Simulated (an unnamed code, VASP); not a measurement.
**One calculation of Hf2NbF, two programs**

Contents of INCAR:

```
SYSTEM = Hf2NbF
  PREC = Accurate
  ENCUT = 520
  EDIFF = 1E-7
  ISMEAR = 0
  SIGMA = 0.1
  LREAL = .FALSE.
  LASPH = .TRUE.
  NELM = 60
  ALGO = Normal
  ISIF = 2
  LWAVE = .FALSE.
  LCHARG = .FALSE.
  GGA = PE
  NBANDS = 28
```

The input KPOINTS:

```
Automatic mesh
0
G
  6 6 6
  0 0 0
```

Contents of POSCAR:

```
Hf2NbF
1.0
   -2.5107370700      2.5107370700      2.5684694300
    2.5107370700     -2.5107370700      2.5684694300
    2.5107370700      2.5107370700     -2.5684694300
Hf Nb F
2 1 1
Direct
    0.5000000000      0.0000000000      0.5000000000
    0.0000000000      0.5000000000      0.5000000000
    0.0000000000      0.0000000000      0.0000000000
    0.5000000000      0.5000000000      0.0000000000
```

Input for the unnamed code:

```yaml
crystal:
  lattice:
    - [-2.51073707, 2.51073707, 2.56846943]
    - [2.51073707, -2.51073707, 2.56846943]
    - [2.51073707, 2.51073707, -2.56846943]
  atoms:
    - { symbol: Hf, position: [0.5, 0.0, 0.5] }
    - { symbol: Hf, position: [0.0, 0.5, 0.5] }
    - { symbol: Nb, position: [0.0, 0.0, 0.0] }
    - { symbol: F, position: [0.5, 0.5, 0.0] }
basis:
  ecutwfc: 420
kpoints:
  mp_grid: { grid: [6, 6, 6] }
hamiltonian:
  xc: pbe
scf:
  occupations: { method: gaussian, width: 0.1 }
  lower_state_search: "off"
output:
  forces: true
  stress: true
  eigenvalues: true
```

Alike in both runs: task single point; functional PBE; k mesh 6 × 6 × 6; occupations gaussian, width 0.1 eV; no spin polarisation.

```csv
,VASP,unnamed code
version,VASP 6.6.1,unnamed code
potentials or method,"VASP PAW PBE potentials, release 64 (Hf_pv, Nb_sv, F)","scalar-relativistic, plane waves, PAW"
plane-wave cutoff (eV),520,420
valence electrons in the cell,40,72
```

VASP gave:

| Item | Value |
| --- | --- |
| gap on the k mesh at the Fermi level (eV) | none |
| pressure (GPa) | 22.8 |
| traceless stress, the component that is largest in VASP (GPa) | 8.15 |

Problem. What did the unnamed code give for the same quantities?

Solution. gap on the k mesh at the Fermi level (eV): none; pressure (GPa): 23.9; traceless stress, the component that is largest in VASP (GPa): 7.79.

A gap of «none» marks a metal or a gap that the smearing closes. With one functional, cell and mesh, what is left measures potentials, basis and numerics. VASP's potentials hold 40 valence electrons a cell and the unnamed code's 72, so a difference there can come from the potentials and not from the codes.

Neither program's run includes spin-orbit coupling.

How long it took:

- unnamed code: 6.1 s of wall time on 1 thread of an Arm Neoverse V1, started by `dft run input.yaml --threads 1 --pin off --max-ram 2560MiB --backend cpu --events-out ev --progress --plain --runs-dir out`.

Each time is that of a single run on a host shared with other jobs, which can slow it. A time includes anything else that the run computed. The unnamed code was a development build.
